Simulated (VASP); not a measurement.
# InSe2 (P1) in VASP: notebook

InSe2 is run at these levels: PBEsol; tasks: single point.

Everything below comes from runs of VASP 6.6.1. Logs are shortened: lines on timing, memory, paths and dates and some standing lists are left out, and cuts for length are marked.

## (1) The cell of the first run

The typed cell holds 6 atoms: a = 3.928 Å, b = 3.861 Å, c = 9.694 Å, α = 89.60°, β = 88.79°, γ = 91.52°.

## (2) Single point, PBEsol (atoms moved at random and the cell strained at random)

INCAR

```
PREC = Accurate
ENCUT = 520
EDIFF = 1E-7
ISMEAR = 0
SIGMA = 0.1
LREAL = F
LASPH = T
NELM = 60
ALGO = Fast
ISIF = 2
LWAVE = F
LCHARG = F
GGA = PS
NBANDS = 34
```

KPOINTS

```
Automatic mesh
0
Gamma
  8 8 4
```

POSCAR

```
InSe2
1.0
    3.9270757533     -0.0518420432      0.0414956638
   -0.0518420432      3.8601552368      0.0138576913
    0.1025565645      0.0342492945      9.6935395270
In Se
2 4
Direct
    0.0207369997      0.5039957392      0.7064070105
    0.5041949102      0.0298992359      0.2829245330
   -0.0061395236      0.5209272203      0.3768776956
    0.4822992083      0.0548078754      0.6293459235
   -0.0215138425     -0.0364804405      0.0043115832
    0.4989402611      0.4646776662     -0.0147760375
```

Potentials or basis: VASP PAW PBE potentials, release 64 (In_d, Se).

Launch:

```console
$ cat potpaw_PBE.64/In_d/POTCAR potpaw_PBE.64/Se/POTCAR > POTCAR
$ mpirun -np 1 vasp_std > vasp.out
```

OUTCAR:

```text
PREC = Accurate
   ENCUT = 520
   EDIFF = 1E-7
   ISMEAR = 0
   LREAL = F
   LASPH = T
   NELM = 60
   ISIF = 2
   GGA = PS

 ion  position               nearest neighbor table
   1  0.021  0.504  0.706-   4 2.64   4 2.82   4 2.84   4 3.14   3 3.20   6 3.33   6 3.36   5 3.40

   2  0.504  0.030  0.283-   3 2.83   3 2.90   3 2.93   3 2.94   5 3.26   6 3.33   4 3.36
   3  0.994  0.521  0.377-   2 2.83   2 2.90   2 2.93   2 2.94   1 3.20
   4  0.482  0.055  0.629-   1 2.64   1 2.82   1 2.84   1 3.14   2 3.36
   5  0.978  0.964  0.004-   6 2.67   6 2.74   6 2.78   2 3.26   1 3.40
   6  0.499  0.465  0.985-   5 2.67   5 2.74   5 2.78   1 3.33   2 3.33   1 3.36

  LATTYP: Found a triclinic cell.
 ALAT       =     3.8605282132
 B/A-ratio  =     3.2211323283
 C/A-ratio  =     1.0173833521
 COS(alpha) =     0.0000624505
 COS(beta)  =     0.0265869203
 COS(gamma) =     0.6263410111

  Lattice vectors:

 A1 = (   0.0518420432,  -3.8601552368,  -0.0138576913)
 A2 = (   0.0011275219,  -7.7545597681,  -9.7212549096)
 A3 = (   3.9270757533,  -0.0518420432,   0.0414956638)

Analysis of symmetry for initial positions (statically):
=====================================================================
 Subroutine PRICEL returns:
 Original cell was already a primitive cell.

 Routine SETGRP: Setting up the symmetry group for a
 triclinic supercell.

 Subroutine GETGRP returns: Found  1 space group operations
 (whereof  1 operations were pure point group operations)
 out of a pool of  2 trial point group operations.

The static configuration has the point symmetry C_1 .

Analysis of symmetry for dynamics (positions and initial velocities):
=====================================================================
 Subroutine PRICEL returns:
 Original cell was already a primitive cell.

 Routine SETGRP: Setting up the symmetry group for a
 triclinic supercell.

 Subroutine GETGRP returns: Found  1 space group operations
 (whereof  1 operations were pure point group operations)
 out of a pool of  2 trial point group operations.

The dynamic configuration has the point symmetry C_1 .

 Subroutine INISYM returns: Found  1 space group operations
 (whereof  1 operations are pure point group operations),
 and found     1 'primitive' translations

----------------------------------------------------------------------------------------

                                     Primitive cell

  volume of cell :     146.9011

  direct lattice vectors                    reciprocal lattice vectors
     3.927075753 -0.051842043  0.041495664     0.254716292  0.003430568 -0.002706991
    -0.051842043  3.860155237  0.013857691     0.003430568  0.259106429 -0.000951772
     0.102556565  0.034249294  9.693539527    -0.001095282 -0.000385099  0.103174441

  length of vectors
     3.927637134  3.860528213  9.694142532     0.254753776  0.259130886  0.103180973

  position of ions in fractional coordinates (direct lattice)
     0.020737000  0.503995739  0.706407011
     0.504194910  0.029899236  0.282924533
     0.993860476  0.520927220  0.376877696
     0.482299208  0.054807875  0.629345923
     0.978486158  0.963519560  0.004311583
     0.498940261  0.464677666  0.985223963

  ion indices of the primitive-cell ions
   primitive index   ion index
                 1           1
                 2           2
                 3           3
                 4           4
                 5           5
                 6           6

----------------------------------------------------------------------------------------

 KPOINTS: Automatic mesh

Automatic generation of k-mesh.
 Grid dimensions read from file:
 generate k-points for:    8    8    4

 Generating k-lattice:

  Cartesian coordinates                     Fractional coordinates (reciprocal lattice)
     0.031839537  0.000428821 -0.000338374     0.125000000  0.000000000  0.000000000
     0.000428821  0.032388304 -0.000118972    -0.000000000  0.125000000 -0.000000000
    -0.000273821 -0.000096275  0.025793610     0.000000000 -0.000000000  0.250000000

  Length of vectors
     0.031844222  0.032391361  0.025795243

  Shift w.r.t. Gamma in fractional coordinates (k-lattice)
     0.000000000  0.000000000  0.000000000

 Subroutine IBZKPT returns following result:
 ===========================================

 Found    132 irreducible k-points:

 Following reciprocal coordinates:
            Coordinates               Weight
  0.000000  0.000000  0.000000      1.000000
  0.125000 -0.000000  0.000000      2.000000
  0.250000 -0.000000  0.000000      2.000000
  0.375000 -0.000000  0.000000      2.000000
  0.500000 -0.000000  0.000000      1.000000
 -0.000000  0.125000  0.000000      2.000000
[... 16 lines left out ...]
  0.125000  0.375000  0.000000      2.000000
  0.250000  0.375000  0.000000      2.000000
 [... further k-points ...]
   k-points           NKPTS =    132   k-points in BZ     NKDIM =    132   number of bands    NBANDS=     34
   number of dos      NEDOS =    301   number of ions     NIONS =      6
   total plane-waves  NPLWV =  64800
   dimension x,y,z NGX =    30 NGY =   30 NGZ =   72
   dimension x,y,z NGXF=    60 NGYF=   60 NGZF=  144
   ions per type =               2   4
   NGX,Y,Z   is equivalent  to a cutoff of  12.70, 12.92, 12.35 a.u.
   NGXF,Y,Z  is equivalent  to a cutoff of  25.40, 25.84, 24.69 a.u.
 SYSTEM =  unknown system
   PREC   = accura    normal or accurate (medium, high low for compatibility)
   ISTART =      0    job   : 0-new  1-cont  2-samecut
   ICHARG =      2    charge: 1-file 2-atom 10-const
   ISPIN  =      1    spin polarized calculation?
   LNONCOLLINEAR =      F non collinear calculations
   LSORBIT =      F    spin-orbit coupling
   LASPH  =      T    aspherical Exc in radial PAW
   ENCUT  =  520.0 eV  38.22 Ry    6.18 a.u.   7.30  7.18 18.02*2*pi/ulx,y,z
   NELM   =     60;   NELMIN=  2; NELMDL= -5     # of ELM steps
   EDIFF  = 0.1E-06   stopping-criterion for ELM
   LREAL  =      F    real-space projection
   EDIFFG = 0.1E-05   stopping-criterion for IOM
   NSW    =      0    number of steps for IOM
   IBRION =     -1    ionic relax: 0-MD 1-quasi-New 2-CG
   NFREE  =      0    steps in history (QN), initial steepest desc. (CG)
   ISIF   =      2    stress and relaxation
   ISYM   =      2    0-nonsym 1-usesym 2-fastsym
   POTIM  = 0.5000    time-step for ionic-motion
   TEBEG  =    0.0;   TEEND  =   0.0 temperature during run
   PSTRESS=    0.0 pullay stress
   NELECT =      50.0000    total number of electrons
   NUPDOWN=      -1.0000    fix difference up-down
   EMIN   =  10.00;   EMAX   =-10.00  energy-range for DOS
   EFERMI =   0.00;   METHOD = LEGACY
   ISMEAR =     0;   SIGMA  =   0.10  broadening in eV -4-tet -1-fermi 0-gaus
   EFERMI_NEDOS =   21; number of points for ismear=-14 and -15
   IALGO  =     68    algorithm
   IMIX   =      4    mixing-type and parameters
     AMIX     =   0.40;   BMIX     =  1.00
     AMIX_MAG =   1.60;   BMIX_MAG =  1.00
  volume/ion in A,a.u.               =      24.48       165.22
  Fermi-wavevector in a.u.,A,eV,Ry     =   1.143027  2.160008 17.776160  1.306511
  Thomas-Fermi vector in A             =   2.279723
   LORBIT       =      0    0 simple, 1 ext, 2 COOP (PROOUT), +10 PAW based schemes
   GGA     = PS    functional components
   LHFCALC =     F    Hartree Fock is set to
   AEXX    =    0.0000 exact exchange contribution
   IVDW    =     0    specifies the selected vdW correction
   LEPSILON=     F    determine dielectric tensor
   LRPA    =     F    only Hartree local field effects (RPA)
 non-spin polarized calculation
 RMM-DIIS sequential band-by-band and
 Gauss-broadening in eV      SIGMA  =   0.10
  energy-cutoff  :      520.00
  volume of cell :      146.90
 maximum number of plane-waves:      3979
 NGX is ok and might be reduce to    30
   NGX = 15   NGY = 15   NGZ = 37

 number of electron      49.9999996 magnetization

 Free energy of the ion-electron system (eV)
  ---------------------------------------------------
  ext. energy  EPLUGINS =         0.00000000
  ---------------------------------------------------
  free energy    TOTEN  =       -22.50659038 eV

  energy without entropy =      -22.50054151  energy(sigma->0) =      -22.50356594

 E-fermi :   4.7362     XC(G=0): -10.0162

 val. band max:        4.7153332441   @ k =   0.0000   0.1250   0.2500
 cond. band min:       4.7512492189   @ k =   0.2500   0.3750   0.5000
 fundamental gap:      0.0359159748
 Fermi energy:         4.7362378198

 k-point     1 :       0.0000    0.0000    0.0000
  band No.  band energies     occupation
      1     -10.3708      2.00000
      2      -9.6926      2.00000
      3      -9.5256      2.00000
      4      -9.5052      2.00000
      5      -9.4713      2.00000
      6      -9.4539      2.00000
[... 26 lines left out ...]
     33      10.7558      0.00000
     34      10.8553      0.00000

 k-point     2 :       0.1250   -0.0000    0.0000
  band No.  band energies     occupation
      1     -10.2532      2.00000
      2      -9.6772      2.00000
      3      -9.5140      2.00000
      4      -9.4980      2.00000
      5      -9.4752      2.00000
      6      -9.4566      2.00000
[... 26 lines left out ...]
     33      10.4731      0.00000
     34      11.3132      0.00000

 k-point     3 :       0.2500   -0.0000    0.0000
  band No.  band energies     occupation
      1      -9.9205      2.00000
      2      -9.6450      2.00000
      3      -9.5155      2.00000
      4      -9.4796      2.00000
      5      -9.4662      2.00000
      6      -9.4553      2.00000
[... 26 lines left out ...]
     33      10.5258      0.00000
     34      10.6317      0.00000
[... 704 lines left out ...]
 k-point    23 :       0.1250    0.3750    0.0000
  band No.  band energies     occupation
      1      -9.6649      2.00000
      2      -9.5339      2.00000
      3      -9.5229      2.00000
      4      -9.4910      2.00000
      5      -9.4589      2.00000
      6      -9.4415      2.00000
[... 26 lines left out ...]
     33      10.3215      0.00000
     34      10.4832      0.00000

 k-point    24 :       0.2500    0.3750    0.0000
  band No.  band energies     occupation
      1      -9.7388      2.00000
      2      -9.5682      2.00000
      3      -9.5153      2.00000
      4      -9.4941      2.00000
      5      -9.4724      2.00000
      6      -9.4330      2.00000
[... 26 lines left out ...]
     33      10.1993      0.00000
     34      10.9606      0.00000

 [... further k-points ...]

------------------------ aborting loop because EDIFF is reached ----------------------------------------

  FORCE on cell =-STRESS in cart. coord.  units (eV):
  Direction    XX          YY          ZZ          XY          YZ          ZX
  --------------------------------------------------------------------------------------
  -------------------------------------------------------------------------------------
  Total       -4.0091383     -2.5806352     -2.2362503      0.4605483      0.3165478     -0.2285456
  in kB      -43.7256925    -28.1457143    -24.3896786      5.0229727      3.4524304     -2.4926346
  external PRESSURE =     -32.0870285 kB  Pullay stress =       0.0000000 kB

 VOLUME and BASIS-vectors are now :
 -----------------------------------------------------------------------------
  energy-cutoff  :      520.00
  volume of cell :      146.90
      direct lattice vectors                 reciprocal lattice vectors
     3.927075753 -0.051842043  0.041495664     0.254716292  0.003430568 -0.002706991
    -0.051842043  3.860155237  0.013857691     0.003430568  0.259106429 -0.000951772
     0.102556565  0.034249294  9.693539527    -0.001095282 -0.000385099  0.103174441

 POSITION                                       TOTAL-FORCE (eV/Angst)
 -----------------------------------------------------------------------------------
      0.12775      1.96862      6.85543        -0.303095      0.434298     -0.105328
      2.00748      0.09897      2.76388        -0.020340      0.003114      0.316406
      3.91461      1.97224      3.70174         0.043730      0.101423     -0.507142
      1.95573      0.20812      6.12136         0.351847     -0.535592      0.093591
      3.79308      3.66876      0.09575         0.312366      0.029030     -0.010866
      2.03633      1.80161      9.57745        -0.384508     -0.032272      0.213340
 -----------------------------------------------------------------------------------
    total drift:                               -0.000674      0.000130     -0.000577

  FREE ENERGIE OF THE ION-ELECTRON SYSTEM (eV)
  ---------------------------------------------------
  free  energy   TOTEN  =       -22.5065903811 eV

  energy  without entropy=      -22.5005415061  energy(sigma->0) =      -22.50356594
```

It took 14 min on 1 thread of AMD EPYC 9755, shared host; peak memory 0.58 GiB.

Results:

```
Free energy            : -22.5066 eV
Pressure               : -3.2 GPa
Largest force          : 0.648 eV/Å
Band gap on the k mesh : zero (bands 25 and 26 overlap by 1.74 eV)
```

Forces on the atoms (eV/Å):
```
In  -0.303  0.434 -0.105
In  -0.020  0.003  0.316
Se   0.044  0.101 -0.507
Se   0.352 -0.536  0.094
Se   0.312  0.029 -0.011
Se  -0.385 -0.032  0.213
```

Levels at points of the mesh, in eV from the Fermi level:
```tsv
k point	band 21	band 22	band 23	band 24	band 25	band 26	band 27	band 28	band 29	band 30
(0.00, 0.00, 0.00)	-1.91	-1.71	-1.41	-1.13	0.22	1.05	2.36	3.05	3.46	4.20
(0.50, 0.00, 0.00)	-2.00	-1.42	-1.06	-0.92	-0.77	-0.60	1.41	1.77	3.40	3.45
(0.00, 0.50, 0.00)	-1.98	-1.89	-1.28	-1.16	-0.95	-0.69	1.64	1.85	3.16	3.20
(0.50, 0.50, 0.00)	-3.30	-3.12	-1.52	-1.37	-0.96	-0.73	2.49	2.69	3.68	3.80
(0.00, 0.00, 0.50)	-2.00	-1.35	-1.17	-0.94	0.17	1.15	1.97	2.34	3.04	3.72
(0.50, 0.00, 0.50)	-1.46	-1.36	-0.83	-0.78	-0.62	-0.58	0.89	1.17	3.70	3.78
(0.00, 0.50, 0.50)	-1.54	-1.38	-1.06	-0.96	-0.87	-0.69	1.07	1.38	3.34	3.60
(0.50, 0.50, 0.50)	-3.11	-2.89	-1.95	-1.76	-1.22	-0.97	3.20	3.41	4.31	4.58
```

Caveat: the cell differs from its parent crystal (atoms moved at random and the cell strained at random); the cell stands under tension; the PAW data sets were made with another functional, which shifts forces and pressure a little; spin-orbit coupling is left out, which moves the levels of the heavy elements.

## (3) Single point, PBEsol

INCAR

```
SYSTEM = InSe2
ALGO = Fast
EDIFF = 1E-6
ENCUT = 520
GGA = PS
ISIF = 2
ISMEAR = 0
LASPH = .True.
LCHARG = .True.
LELF = .True.
LREAL = .False.
LVHAR = .True.
LWAVE = .False.
NBANDS = 34
NELM = 80
PREC = Accurate
SIGMA = 0.1
```

KPOINTS

```
k-points
0
Gamma
  8 8 4
  0 0 0
```

POSCAR is that of step 2.

Potentials or basis: VASP PAW PBE potentials, release 64 (In_d, Se).

Launch:

```console
$ cat potpaw_PBE.64/In_d/POTCAR potpaw_PBE.64/Se/POTCAR > POTCAR
$ mpirun -np 1 vasp_std > vasp.out
```

Wall time 12 min (1 thread of AMD EPYC 9755, shared host); peak memory 0.58 GiB.

Results (log left out):

```yaml
Free_energy: -22.5066 eV
Pressure: -3.2 GPa
Largest_force: 0.648 eV/Å
Band_gap_on_the_k_mesh: zero (bands 25 and 26 overlap by 1.74 eV)
```

Forces on the atoms (eV/Å):
```
In  -0.303  0.434 -0.105
In  -0.020  0.003  0.316
Se   0.044  0.101 -0.507
Se   0.352 -0.536  0.093
Se   0.312  0.029 -0.011
Se  -0.384 -0.032  0.213
```

Stress tensor (GPa, compression positive):
```
-4.36  0.50 -0.25
 0.50 -2.80  0.35
-0.25  0.35 -2.43
```

Levels at points of the mesh, in eV from the Fermi level:
| k point | band 22 | band 23 | band 24 | band 25 | band 26 | band 27 | band 28 | band 29 |
| --- | --- | --- | --- | --- | --- | --- | --- | --- |
| (0.00, 0.00, 0.00) | -1.71 | -1.41 | -1.13 | 0.22 | 1.05 | 2.36 | 3.05 | 3.46 |
| (0.50, 0.00, 0.00) | -1.42 | -1.06 | -0.92 | -0.77 | -0.60 | 1.41 | 1.77 | 3.40 |
| (0.00, 0.50, 0.00) | -1.89 | -1.28 | -1.16 | -0.95 | -0.69 | 1.64 | 1.85 | 3.16 |
| (0.50, 0.50, 0.00) | -3.12 | -1.52 | -1.37 | -0.96 | -0.73 | 2.49 | 2.69 | 3.68 |
| (0.00, 0.00, 0.50) | -1.35 | -1.17 | -0.94 | 0.17 | 1.15 | 1.97 | 2.34 | 3.04 |
| (0.50, 0.00, 0.50) | -1.36 | -0.83 | -0.78 | -0.62 | -0.58 | 0.89 | 1.17 | 3.70 |
| (0.00, 0.50, 0.50) | -1.38 | -1.06 | -0.96 | -0.87 | -0.69 | 1.07 | 1.38 | 3.34 |
| (0.50, 0.50, 0.50) | -2.89 | -1.95 | -1.76 | -1.22 | -0.97 | 3.20 | 3.41 | 4.31 |

Caveat: the cell stands under tension; the PAW data sets were made with another functional, which shifts forces and pressure a little; spin-orbit coupling is left out, which moves the levels of the heavy elements.

The gap in the log of VASP goes by the Fermi energy; the results here count the filled bands.